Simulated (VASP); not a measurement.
Crystal: SiF7.

```
Si F
1.0
     5.00109    0.00000    0.00000
     0.00000    5.00109    0.00000
     0.00000    0.00000    5.00109
Si F
1 7
Direct
  0.00000 0.00000 0.00000
  0.25262 0.25262 0.25262
  0.00000 0.50000 0.50000
  0.50000 0.50000 0.00000
  0.50000 0.00000 0.50000
  0.74738 0.25262 0.74738
  0.74738 0.74738 0.25262
  0.25262 0.74738 0.74738
```

The cell was generated, and may not be a known phase.

| Quantity | Value |
| --- | --- |
| Program | VASP 6.6.1 |
| Task | relaxation of cell and atoms |
| Functional | PBE |
| Potentials or basis | VASP PAW PBE potentials, release 64 (Si, F) |
| Cutoff | 600 eV |
| k mesh | 3 × 3 × 3 |
| Occupations | gaussian, width 0.2 eV |
| Spin | no spin polarisation |

At the start: pressure -5.8 GPa; volume 15.64 Å³/atom.

Question: Where does the relaxation end?

Answer: Over 15 steps the energy falls by 1280.2 meV/atom and the volume is 19.83 Å³/atom (+26.8 %); space group P-43m (No. 215, to 0.1 Å) before and after.

The path:
```tsv
step	energy change (eV)	largest force (eV/Å)	pressure (GPa)	volume (Å³)
1	0.0000	3.6480	-5.82	125.08
2	-3.7408	5.3205	-7.79	115.08
3	-7.6436	4.6870	30.65	95.15
4	-7.4533	4.4511	-1.94	105.45
5	-8.6939	1.7080	8.75	100.21
6	-8.7287	0.6499	12.57	99.00
7	-9.0134	4.1348	16.95	113.34
8	-9.1786	2.1510	14.47	107.71
9	-9.8640	0.3664	5.13	120.72
10	-10.0456	0.7267	0.51	131.10
11	-10.0565	1.0002	-0.51	134.09
12	-10.1361	0.6633	-0.13	138.56
13	-10.2187	0.0768	0.86	147.61
14	-10.2245	0.3719	1.27	151.07
15	-10.2420	0.0132	-0.04	158.66
```

Final structure:
```xyz
8
Lattice="5.4137 0.0000 0.0000 0.0000 5.4137 0.0000 0.0000 0.0000 5.4137" Properties=species:S:1:pos:R:3 pbc="T T T"
Si    0.0000    0.0000    0.0000
F     0.9150    0.9150    0.9150
F     0.0000    2.7068    2.7068
F     2.7068    2.7068    0.0000
F     2.7068    0.0000    2.7068
F     4.4987    0.9150    4.4987
F     4.4987    4.4987    0.9150
F     0.9150    4.4987    4.4987
```

Caveat: the k points lie up to 0.39 Å⁻¹ apart in the final cell, too coarse for converged energies and pressures of a metal; the volume moved by over 15 % at a fixed basis, so the end points are rough; an odd number of electrons without spin polarisation forces a metal; a magnetic or distorted state may lie lower.

Cost: the PBE cell relaxation behind this (8 atoms in its input) needed 3.5 min (wall time) on one MPI rank of Intel Xeon 8481C. Command: `mpirun -np 1 vasp_std > vasp.out`. The host was shared with other jobs, which can slow a run.
